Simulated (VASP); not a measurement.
# GaN (I4mm) in VASP: single point with r2SCAN

Aim: the single point of GaN with r2SCAN.

Everything below comes from runs of VASP 6.6.1. Logs are shortened: lines on timing, memory, paths and dates and some standing lists are left out, and cuts for length are marked.

### Step 1. The cell of the first run

It takes space group I4mm (No. 107, tetragonal). The conventional cell has a = 3.020 Å, b = 3.020 Å, c = 4.270 Å, α = 90.00°, β = 90.00°, γ = 90.00°. Within 2.5 Å of Ga (site symmetry 4mm) lie 6 N at 1.91 to 2.36 Å. Within 2.5 Å of N (site symmetry 4mm) lie 6 Ga at 1.91 to 2.36 Å.

### Step 2. Single point, r2SCAN (atom 1 (Ga) moved by (-0.225, +0.000) A along y and z)

File POSCAR:

```
GaN
1.0
    0.0000000000      2.1352350000      2.1352350000
    2.1352350000      0.0000000000      2.1352350000
    2.1352350000      2.1352350000      0.0000000000
Ga N
1 1
Direct
   -0.0526874091      0.0526874091     -0.0526874091
    0.5000000000      0.5000000000      0.5000000000
```

File INCAR.step1:

```
SYSTEM = GaN
PREC = Accurate
ENCUT = 1460
ISMEAR = 0
SIGMA = 0.05
LREAL = .False.
LASPH = .True.
NELM = 120
NBANDS = 16
GGA = PE
ALGO = Normal
EDIFF = 1E-5
LWAVE = .True.
LCHARG = .False.
GGA_COMPAT = .False.
```

File INCAR.step2:

```
SYSTEM = GaN
PREC = Accurate
ENCUT = 1460
EDIFF = 1E-6
ISMEAR = 0
SIGMA = 0.05
LREAL = .False.
LASPH = .True.
NELM = 120
ALGO = Normal
ISIF = 2
LWAVE = .False.
LCHARG = .True.
METAGGA = R2SCAN
LMIXTAU = .True.
LELF = .True.
LVHAR = .True.
NBANDS = 16
ISTART = 1
GGA_COMPAT = .False.
```

File KPOINTS:

```
Automatic mesh
0
Gamma
  12 12 12
  0 0 0
```

Potentials or basis: VASP PAW PBE potentials, release 64 (Ga_d, N_h).

Started as:

```console
$ cat potpaw_PBE.64/Ga_d/POTCAR potpaw_PBE.64/N_h/POTCAR > POTCAR
$ cp INCAR.step1 INCAR
$ mpirun -np 1 vasp_std > vasp.out
$ cp INCAR.step2 INCAR
$ mpirun -np 1 vasp_std > vasp.out
```

OUTCAR:

```text
SYSTEM = GaN
   PREC = Accurate
   ENCUT = 1460
   EDIFF = 1E-6
   ISMEAR = 0
   LREAL = .False.
   LASPH = .True.
   NELM = 120
   ISIF = 2
   METAGGA = R2SCAN
   ISTART = 1

 ion  position               nearest neighbor table
   1  0.947  0.053  0.947-   2 1.91   2 2.15   2 2.15   2 2.15   2 2.15
   2  0.500  0.500  0.500-   1 1.91   1 2.15   1 2.15   1 2.15   1 2.15

  LATTYP: Found a face centered cubic cell.
 ALAT       =     4.2704700000

  Lattice vectors:

 A1 = (   0.0000000000,   2.1352350000,   2.1352350000)
 A2 = (   2.1352350000,   0.0000000000,   2.1352350000)
 A3 = (   2.1352350000,   2.1352350000,   0.0000000000)

Analysis of symmetry for initial positions (statically):
=====================================================================
 Subroutine PRICEL returns:
 Original cell was already a primitive cell.

 Routine SETGRP: Setting up the symmetry group for a
 face centered cubic supercell.

 Subroutine GETGRP returns: Found  8 space group operations
 (whereof  8 operations were pure point group operations)
 out of a pool of 48 trial point group operations.

The static configuration has the point symmetry C_4v.

Analysis of symmetry for dynamics (positions and initial velocities):
=====================================================================
 Subroutine PRICEL returns:
 Original cell was already a primitive cell.

 Routine SETGRP: Setting up the symmetry group for a
 face centered cubic supercell.

 Subroutine GETGRP returns: Found  8 space group operations
 (whereof  8 operations were pure point group operations)
 out of a pool of 48 trial point group operations.

The dynamic configuration has the point symmetry C_4v.

 Subroutine INISYM returns: Found  8 space group operations
 (whereof  8 operations are pure point group operations),
 and found     1 'primitive' translations

----------------------------------------------------------------------------------------

                                     Primitive cell

  volume of cell :      19.4700

  direct lattice vectors                    reciprocal lattice vectors
     0.000000000  2.135235000  2.135235000    -0.234166263  0.234166263  0.234166263
     2.135235000  0.000000000  2.135235000     0.234166263 -0.234166263  0.234166263
     2.135235000  2.135235000  0.000000000     0.234166263  0.234166263 -0.234166263

  length of vectors
     3.019678296  3.019678296  3.019678296     0.405587864  0.405587864  0.405587864

  position of ions in fractional coordinates (direct lattice)
     0.947312591  0.052687409  0.947312591
     0.500000000  0.500000000  0.500000000

  ion indices of the primitive-cell ions
   primitive index   ion index
                 1           1
                 2           2

----------------------------------------------------------------------------------------

 KPOINTS: Automatic mesh

Automatic generation of k-mesh.
 Grid dimensions read from file:
 generate k-points for:   12   12   12

 Generating k-lattice:

  Cartesian coordinates                     Fractional coordinates (reciprocal lattice)
    -0.019513855  0.019513855  0.019513855     0.083333333  0.000000000  0.000000000
     0.019513855 -0.019513855  0.019513855     0.000000000  0.083333333  0.000000000
     0.019513855  0.019513855 -0.019513855     0.000000000  0.000000000  0.083333333

  Length of vectors
     0.033798989  0.033798989  0.033798989

  Shift w.r.t. Gamma in fractional coordinates (k-lattice)
     0.000000000  0.000000000  0.000000000

 Subroutine IBZKPT returns following result:
 ===========================================

 Found    163 irreducible k-points:

 Following reciprocal coordinates:
            Coordinates               Weight
  0.000000  0.000000  0.000000      1.000000
  0.083333  0.000000  0.000000      8.000000
  0.166667  0.000000  0.000000      8.000000
  0.250000  0.000000  0.000000      8.000000
  0.333333  0.000000  0.000000      8.000000
  0.416667  0.000000  0.000000      8.000000
[... 16 lines left out ...]
  0.083333  0.000000 -0.333333      8.000000
 -0.250000  0.083333  0.000000     16.000000
 [... further k-points ...]
   k-points           NKPTS =    163   k-points in BZ     NKDIM =    163   number of bands    NBANDS=     16
   number of dos      NEDOS =    301   number of ions     NIONS =      2
   total plane-waves  NPLWV =  64000
   dimension x,y,z NGX =    40 NGY =   40 NGZ =   40
   dimension x,y,z NGXF=    80 NGYF=   80 NGZF=   80
   ions per type =               1   1
   NGX,Y,Z   is equivalent  to a cutoff of  22.02, 22.02, 22.02 a.u.
   NGXF,Y,Z  is equivalent  to a cutoff of  44.04, 44.04, 44.04 a.u.
 SYSTEM =  GaN
   PREC   = accura    normal or accurate (medium, high low for compatibility)
   ISTART =      1    job   : 0-new  1-cont  2-samecut
   ICHARG =      0    charge: 1-file 2-atom 10-const
   ISPIN  =      1    spin polarized calculation?
   LNONCOLLINEAR =      F non collinear calculations
   LSORBIT =      F    spin-orbit coupling
   LASPH  =      T    aspherical Exc in radial PAW
   ENCUT  = 1460.0 eV 107.31 Ry   10.36 a.u.   9.41  9.41  9.41*2*pi/ulx,y,z
   NELM   =    120;   NELMIN=  2; NELMDL=  0     # of ELM steps
   EDIFF  = 0.1E-05   stopping-criterion for ELM
   LREAL  =      F    real-space projection
   EDIFFG = 0.1E-04   stopping-criterion for IOM
   NSW    =      0    number of steps for IOM
   IBRION =     -1    ionic relax: 0-MD 1-quasi-New 2-CG
   NFREE  =      0    steps in history (QN), initial steepest desc. (CG)
   ISIF   =      2    stress and relaxation
   ISYM   =      2    0-nonsym 1-usesym 2-fastsym
   POTIM  = 0.5000    time-step for ionic-motion
   TEBEG  =    0.0;   TEEND  =   0.0 temperature during run
   PSTRESS=    0.0 pullay stress
   NELECT =      18.0000    total number of electrons
   NUPDOWN=      -1.0000    fix difference up-down
   EMIN   =  10.00;   EMAX   =-10.00  energy-range for DOS
   EFERMI =   0.00;   METHOD = LEGACY
   ISMEAR =     0;   SIGMA  =   0.05  broadening in eV -4-tet -1-fermi 0-gaus
   EFERMI_NEDOS =   21; number of points for ismear=-14 and -15
   IALGO  =     38    algorithm
   IMIX   =      4    mixing-type and parameters
     AMIX     =   0.40;   BMIX     =  1.00
     AMIX_MAG =   1.60;   BMIX_MAG =  1.00
  volume/ion in A,a.u.               =       9.74        65.70
  Fermi-wavevector in a.u.,A,eV,Ry     =   1.594814  3.013761 34.605481  2.543431
  Thomas-Fermi vector in A             =   2.692830
   LORBIT       =      0    0 simple, 1 ext, 2 COOP (PROOUT), +10 PAW based schemes
   METAGGA = R2SCAN    functional components
   LHFCALC =     F    Hartree Fock is set to
   AEXX    =    0.0000 exact exchange contribution
   IVDW    =     0    specifies the selected vdW correction
   LEPSILON=     F    determine dielectric tensor
   LRPA    =     F    only Hartree local field effects (RPA)
 non-spin polarized calculation
 Gauss-broadening in eV      SIGMA  =   0.05
  energy-cutoff  :     1460.00
  volume of cell :       19.47
 maximum number of plane-waves:      2488
 NGX is ok and might be reduce to    40

 number of electron      18.0000000 magnetization

 Free energy of the ion-electron system (eV)
  ---------------------------------------------------
  ext. energy  EPLUGINS =         0.00000000
  ---------------------------------------------------
  free energy    TOTEN  =       -20.88346311 eV

  energy without entropy =      -20.88346311  energy(sigma->0) =      -20.88346311

 E-fermi :   7.8803     XC(G=0): -13.9364

 val. band max:        7.6251440258   @ k =   0.1667   0.0000  -0.1667
 cond. band min:       8.5352777008   @ k =   0.5000   0.5000   0.0000
 fundamental gap:      0.9101336750
 Fermi energy:         7.8803174920

 k-point     1 :       0.0000    0.0000    0.0000
  band No.  band energies     occupation
      1     -10.2082      2.00000
      2      -6.7908      2.00000
      3      -6.7908      2.00000
      4      -6.7711      2.00000
      5      -6.7704      2.00000
      6      -6.7062      2.00000
[... 8 lines left out ...]
     15      24.7119      0.00000
     16      24.9558      0.00000

 k-point     2 :       0.0833    0.0000    0.0000
  band No.  band energies     occupation
      1     -10.0807      2.00000
      2      -6.8029      2.00000
      3      -6.7853      2.00000
      4      -6.7719      2.00000
      5      -6.7596      2.00000
      6      -6.7128      2.00000
[... 8 lines left out ...]
     15      24.6582      0.00000
     16      24.8445      0.00000

 k-point     3 :       0.1667    0.0000    0.0000
  band No.  band energies     occupation
      1      -9.7105      2.00000
      2      -6.8373      2.00000
      3      -6.7942      2.00000
      4      -6.7737      2.00000
      5      -6.7245      2.00000
      6      -6.7062      2.00000
[... 8 lines left out ...]
     15      24.9306      0.00000
     16      25.1424      0.00000

 k-point     4 :       0.2500    0.0000    0.0000
  band No.  band energies     occupation
      1      -9.1434      2.00000
      2      -6.8810      2.00000
      3      -6.8370      2.00000
      4      -6.7650      2.00000
      5      -6.6745      2.00000
      6      -6.6659      2.00000
[... 8 lines left out ...]
     15      26.0757      0.00000
     16      26.1939      0.00000
[... 324 lines left out ...]
 k-point    22 :      -0.3333    0.0833    0.0000
  band No.  band energies     occupation
      1      -8.2824      2.00000
      2      -6.9149      2.00000
      3      -6.8991      2.00000
      4      -6.7116      2.00000
      5      -6.6278      2.00000
      6      -6.4601      2.00000
[... 8 lines left out ...]
     15      27.4282      0.00000
     16      29.5409      0.00000

 k-point    23 :       0.0833    0.0000   -0.3333
  band No.  band energies     occupation
      1      -8.3059      2.00000
      2      -6.9027      2.00000
      3      -6.9009      2.00000
      4      -6.7118      2.00000
      5      -6.6223      2.00000
      6      -6.4415      2.00000
[... 8 lines left out ...]
     15      27.3099      0.00000
     16      29.8000      0.00000

 k-point    24 :      -0.2500    0.0833    0.0000
  band No.  band energies     occupation
      1      -8.8615      2.00000
      2      -6.8867      2.00000
      3      -6.8509      2.00000
      4      -6.7699      2.00000
      5      -6.6777      2.00000
      6      -6.5812      2.00000
[... 8 lines left out ...]
     15      25.8406      0.00000
     16      28.0248      0.00000

 [... further k-points ...]

------------------------ aborting loop because EDIFF is reached ----------------------------------------

  FORCE on cell =-STRESS in cart. coord.  units (eV):
  Direction    XX          YY          ZZ          XY          YZ          ZX
  --------------------------------------------------------------------------------------
  -------------------------------------------------------------------------------------
  Total       -1.1106367      1.6867232     -1.1106367     -0.0000000      0.0000000      0.0000000
  in kB      -91.3935581    138.7993320    -91.3935581     -0.0000000      0.0000000      0.0000000
  external PRESSURE =     -14.6625947 kB  Pullay stress =       0.0000000 kB

 VOLUME and BASIS-vectors are now :
 -----------------------------------------------------------------------------
  energy-cutoff  :     1460.00
  volume of cell :       19.47
      direct lattice vectors                 reciprocal lattice vectors
     0.000000000  2.135235000  2.135235000    -0.234166263  0.234166263  0.234166263
     2.135235000  0.000000000  2.135235000     0.234166263 -0.234166263  0.234166263
     2.135235000  2.135235000  0.000000000     0.234166263  0.234166263 -0.234166263

 POSITION                                       TOTAL-FORCE (eV/Angst)
 -----------------------------------------------------------------------------------
      2.13524      4.04547      2.13524         0.000000      1.012898      0.000000
      2.13524      2.13524      2.13524         0.000000     -1.012898      0.000000
 -----------------------------------------------------------------------------------
    total drift:                                0.000000     -0.002172      0.000000

  FREE ENERGIE OF THE ION-ELECTRON SYSTEM (eV)
  ---------------------------------------------------
  free  energy   TOTEN  =       -20.8834631143 eV

  energy  without entropy=      -20.8834631143  energy(sigma->0) =      -20.88346311
```

Run time: 9.2 min. Hardware: 1 thread of AMD EPYC 9R45 (Zen 5), shared host; peak memory 0.42 GiB.

Results:

```
Free energy            : -20.8835 eV
Pressure               : -1.5 GPa
Largest force          : 1.013 eV/Å
Band gap on the k mesh : 0.91 eV (least direct gap 2.78 eV)
```

Forces on the atoms (eV/Å):
```
Ga   0.000  1.013  0.000
N    0.000 -1.013  0.000
```

Caveat: the cell differs from its parent crystal (atom 1 (Ga) moved by (-0.225, +0.000) A along y and z); the stress differs along the axes, from -9 to 14 GPa; the PAW data sets were made with another functional, which shifts forces and pressure a little.
